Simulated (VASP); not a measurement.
Set up this calculation in VASP 6.6.1, as the native input.

| Quantity | Value |
| --- | --- |
| Task | single point |
| Functional | PBE |
| Dispersion | D3(BJ) |
| Potentials or basis | VASP PAW PBE potentials, release 64 (Hf_pv, S, N) |
| Cutoff | 520 eV |
| k mesh | 9 × 9 × 1 |
| Occupations | gaussian, width 0.05 eV |
| Spin | no spin polarisation |
| Dipole correction | yes |
| Further INCAR settings | ALGO = Normal; EDIFF = 1e-06; NBANDS = 24; NELMDL = -8 |

The structure of HfS2N2 lies in POSCAR:

```
HfS2N2
1.0
    3.5128933307      0.0000000000      0.0000000000
   -1.7564466654      3.0422548652      0.0000000000
    0.0000000000      0.0000000000     21.6400026297
Hf S N
1 2 2
Direct
    0.0000000000      0.0000000000      0.2573937448
    0.3333333333      0.6666666667      0.3299446286
    0.3333333333      0.6666666667      0.1848428611
    0.5000000000      1.3333333333      0.4639557028
    0.5000000000      1.3333333333      0.5147874896
```

The input as run:

INCAR

```
ALGO = Normal
DIPOL = 0.5 0.5 0.350
EDIFF = 1E-6
ENCUT = 520
GGA = PE
GGA_COMPAT = False
IDIPOL = 3
ISIF = 2
ISMEAR = 0
IVDW = 12
LASPH = True
LCHARG = True
LDIPOL = True
LELF = True
LREAL = False
LVACPOTAV = True
LVHAR = True
LWAVE = False
NBANDS = 24
NELM = 120
NELMDL = -8
PREC = Accurate
SIGMA = 0.05
```

KPOINTS

```
k-points
0
Gamma
  9 9 1
```

Potentials or basis: VASP PAW PBE potentials, release 64 (Hf_pv, S, N).

Launch:

```console
$ cat potpaw_PBE.64/Hf_pv/POTCAR potpaw_PBE.64/S/POTCAR potpaw_PBE.64/N/POTCAR > POTCAR
$ mpirun -np 1 vasp_std > vasp.out
```

It gave:

```yaml
Largest_force: 2.121 eV/Å
Band_gap_on_the_k_mesh: 1.06 eV (least direct gap 1.40 eV)
Dispersion_energy_per_atom: -0.179 eV
```

Caveat: the standard files for N, O and F lose accuracy on very short bonds; spin-orbit coupling is left out, which moves the levels of the heavy elements.

It took 4.3 min on 1 thread of Intel(R) Xeon(R) 6975P-C (Granite Rapids), on a shared host, peak memory 0.49 GiB.
